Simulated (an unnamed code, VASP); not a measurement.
# N in VASP and in the unnamed code

The input INCAR:

```
SYSTEM = N
ALGO = Normal
EDIFF = 1E-7
ENCUT = 520
GGA = PS
ISIF = 2
ISMEAR = 0
LASPH = .TRUE.
LCHARG = .FALSE.
LREAL = .FALSE.
LWAVE = .FALSE.
NBANDS = 30
NELM = 60
PREC = Accurate
SIGMA = 0.05
```

KPOINTS

```
k-points
0
G
  6 6 2
  0 0 0
```

Contents of POSCAR:

```
N
1.0
   -4.6258169325      0.0000000000      0.0000000000
   -2.3129084662     -4.0060749768      0.0000000000
   -0.1927423722      0.3338395814     15.2224973438
N
8
Direct
    0.2631541316      0.4035125351      0.8421504213
    0.3015361861      0.3651304806      0.3815657673
    0.2691753444      0.3974913223      0.7698958677
    0.3075573989      0.3591092678      0.3093112137
    0.6540605466      0.6792727867      0.1512734403
    0.6156784921      0.7176548412      0.6118580943
    0.6600817594      0.6732515739      0.0790188867
    0.6216997049      0.7116336284      0.5396035407
```

Input for the unnamed code:

```yaml
crystal:
  lattice:
    - [-4.6258169325, 0.0, 0.0]
    - [-2.3129084662, -4.0060749768, 0.0]
    - [-0.1927423722, 0.3338395814, 15.2224973438]
  atoms:
    - { symbol: "N", position: [0.2631541316, 0.4035125351, 0.8421504213] }
    - { symbol: "N", position: [0.3015361861, 0.3651304806, 0.3815657673] }
    - { symbol: "N", position: [0.2691753444, 0.3974913223, 0.7698958677] }
    - { symbol: "N", position: [0.3075573989, 0.3591092678, 0.3093112137] }
    - { symbol: "N", position: [0.6540605466, 0.6792727867, 0.1512734403] }
    - { symbol: "N", position: [0.6156784921, 0.7176548412, 0.6118580943] }
    - { symbol: "N", position: [0.6600817594, 0.6732515739, 0.0790188867] }
    - { symbol: "N", position: [0.6216997049, 0.7116336284, 0.5396035407] }
basis:
  ecutwfc: 520.0
kpoints:
  mp_grid: { grid: [6, 6, 2] }
hamiltonian:
  xc: pbesol
scf:
  occupations: { method: gaussian, width: 0.05 }
output:
  forces: true
  stress: true
  eigenvalues: true
```

Alike in both runs: task single point; functional PBEsol; k mesh 6 × 6 × 2; occupations gaussian, width 0.05 eV; no spin polarisation.

```csv
,VASP,unnamed code
version,VASP 6.6.1,unnamed code
potentials or method,"VASP PAW PBE potentials, release 64 (N)","scalar-relativistic, plane waves, PAW"
plane-wave cutoff (eV),520,520
valence electrons in the cell,40,40
```

|  | VASP | unnamed code | unnamed code less VASP |
| --- | --- | --- | --- |
| gap on the k mesh at the Fermi level (eV) | 7.43 | 7.48 | +0.045 |
| least direct gap on the mesh (eV) | 7.64 | 7.69 | +0.044 |
| pressure (GPa) | 1.4 | 0.0 | -1.41 |
| traceless stress, the component that is largest in VASP (GPa) | 3.07 | -0.01 | -3.084 |
| rms of the force components (eV/Å) | 1.090 | 0.005 | -1.0852 |

VASP's potentials were made for PBE, not for PBEsol. Atom by atom the forces differ by 1.086 eV/Å (rms over components).

Noted on VASP's run: the standard files for N, O and F lose accuracy on very short bonds.

Run times:

|  | VASP | unnamed code |
| --- | --- | --- |
| wall time | not given | 8.8 s |
| run on | 1 core | 2 threads |
| processor | Intel Xeon 8259CL | Intel Xeon Platinum 8375C (Ice Lake) |
| launch command | `mpirun -np 1 vasp_std > vasp.out` | `dft run input.yaml --threads 2 --pin off --max-ram 4096MiB --backend cpu --events-out ev --progress --plain --runs-dir out` |

Each run was timed once on a host shared with other jobs, which can slow it. A time includes anything else that the run computed. The unnamed code was a development build.
